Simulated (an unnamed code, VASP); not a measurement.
## HfAs4: VASP beside the unnamed code

Contents of INCAR:

```
PREC = Accurate ; ENCUT = 600
EDIFF = 1E-6 ; ISMEAR = 0
SIGMA = 0.1 ; LREAL = False
LASPH = True ; NELM = 60
ALGO = Normal ; ISIF = 3
LWAVE = False ; LCHARG = False
GGA = PE ; IBRION = 2
NSW = 90 ; EDIFFG = -0.04
```

KPOINTS

```
regular mesh
0
Gamma
  4 4 4
```

POSCAR

```
HfAs4
1.0
    4.5805458200      0.0000000000      0.0000000000
    0.0000000000      4.5805458200      0.0000000000
    0.0000000000      0.0000000000      6.4778700200
Hf As
1 4
Direct
    0.0000000000      0.0000000000      0.0000000000
    0.5000000000      0.0000000000      0.2500000000
    0.0000000000      0.5000000000      0.7500000000
    0.5000000000      0.0000000000      0.7500000000
    0.0000000000      0.5000000000      0.2500000000
```

Input for the unnamed code:

```yaml
crystal:
  lattice:
    - [4.58054582, 0.0, 0.0]
    - [0.0, 4.58054582, 0.0]
    - [0.0, 0.0, 6.47787002]
  atoms:
    - { symbol: Hf, position: [0.0, 0.0, 0.0] }
    - { symbol: As, position: [0.5, 0.0, 0.25] }
    - { symbol: As, position: [0.0, 0.5, 0.75] }
    - { symbol: As, position: [0.5, 0.0, 0.75] }
    - { symbol: As, position: [0.0, 0.5, 0.25] }
basis:
  ecutwfc: 420
kpoints:
  mp_grid: { grid: [4, 4, 4] }
hamiltonian:
  xc: pbe
scf:
  occupations: { method: gaussian, width: 0.1 }
  lower_state_search: "off"
output:
  forces: true
  stress: true
  eigenvalues: true
relax:
  adjacent_minimum: "off"
  f_tol: 0.04
  max_steps: 70
  cell: { stress_tol: 0.4 }
```

Change from the starting cell: ordered vacancies on the cation sites of fluorite (P4/mmm, No. 123).

Alike in both runs: task relaxation of cell and atoms; functional PBE; k mesh 4 × 4 × 4; occupations gaussian, width 0.1 eV; no spin polarisation.

|  | VASP | unnamed code |
| --- | --- | --- |
| version | VASP 6.6.1 | unnamed code |
| potentials or method | VASP PAW PBE potentials, release 64 (Hf_pv, As), cutoff 600 eV | scalar-relativistic, plane waves, PAW |
| valence electrons in the cell | 30 | 86 |

|  | VASP | unnamed code | unnamed code less VASP |
| --- | --- | --- | --- |
| gap on the k mesh at the Fermi level, each at its own relaxed structure (eV) | none | none | - |
| relaxed volume (Å³/atom) | 22.90 | 22.90 | -0.005 |
| relaxed cell length with the largest relative difference (Å) | 5.578 | 5.585 | +0.0074 |

A gap of «none» marks a metal or a gap that the smearing closes. VASP's potentials hold 30 valence electrons a cell and the unnamed code's 86, so a difference there can come from the potentials and not from the codes.

Spin-orbit coupling is off throughout. Noted on VASP's run: the volume moved by over 15 %.

How long it took:

|  | VASP | unnamed code |
| --- | --- | --- |
| wall time | not given | 145 s |
| run on | 1 core | 1 thread |
| processor | Intel Xeon 6975P-C | Arm Neoverse N1 |
| launch command | `mpirun -np 1 vasp_std > vasp.out` | `dft run input.yaml --threads 1 --pin off --max-ram 2048MiB --backend cpu --events-out ev --progress --plain --runs-dir out` |

Each time is that of a single run on a host shared with other jobs, which can slow it. The unnamed code's time covers its whole relaxation, of 9 steps. The unnamed code was a development build. These times show the scale of the cost.
